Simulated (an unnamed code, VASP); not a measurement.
HfSiO4: VASP beside the unnamed code

```
Hf Si O
1.0
     3.43704    0.00000    0.00000
     0.00000    3.43704    0.00000
     0.00000    0.00000    4.91752
Hf Si O
1 1 4
Direct
  0.00000 0.00000 0.00000
  0.50000 0.50000 0.50000
  0.50000 0.00000 0.26772
  0.00000 0.50000 0.73228
  0.50000 0.00000 0.73228
  0.00000 0.50000 0.26772
```

Alike in both runs: functional PBE; k mesh 12 × 12 × 8; occupations gaussian, width 0.1 eV; no spin polarisation.

The unnamed code relaxed the structure, and its values are those at the end. VASP's run is a single point on that final structure, the one shown.

|  | VASP | unnamed code |
| --- | --- | --- |
| version | VASP 6.6.1 | unnamed code |
| potentials or method | VASP PAW PBE potentials, release 64 (Hf_pv, Si, O) | scalar-relativistic, plane waves, PAW |
| plane-wave cutoff (eV) | 600 | 420 |
| valence electrons in the cell | 38 | 54 |

|  | VASP | unnamed code | unnamed code less VASP |
| --- | --- | --- | --- |
| gap on the k mesh at the Fermi level (eV) | none | none | - |
| pressure (GPa) | -2.3 | 0.0 | +2.30 |
| rms of the force components (eV/Å) | 0.073 | 0.000 | -0.0730 |

A gap of «none» marks a metal or a gap that the smearing closes. VASP's potentials hold 38 valence electrons a cell and the unnamed code's 54, so a difference there can come from the potentials and not from the codes.

Spin-orbit coupling is off throughout.

How long it took:

- unnamed code: 68 s of wall time on 1 thread of an Intel Xeon at 2.7 GHz, started by `dft run input.yaml --threads 1 --pin off --max-ram 2560MiB --backend cpu --events-out ev --progress --plain --runs-dir out`.

Each time is that of a single run on a host shared with other jobs, which can slow it. The unnamed code's time covers its whole relaxation, of 4 steps. The unnamed code was a development build. These times show the scale of the cost.
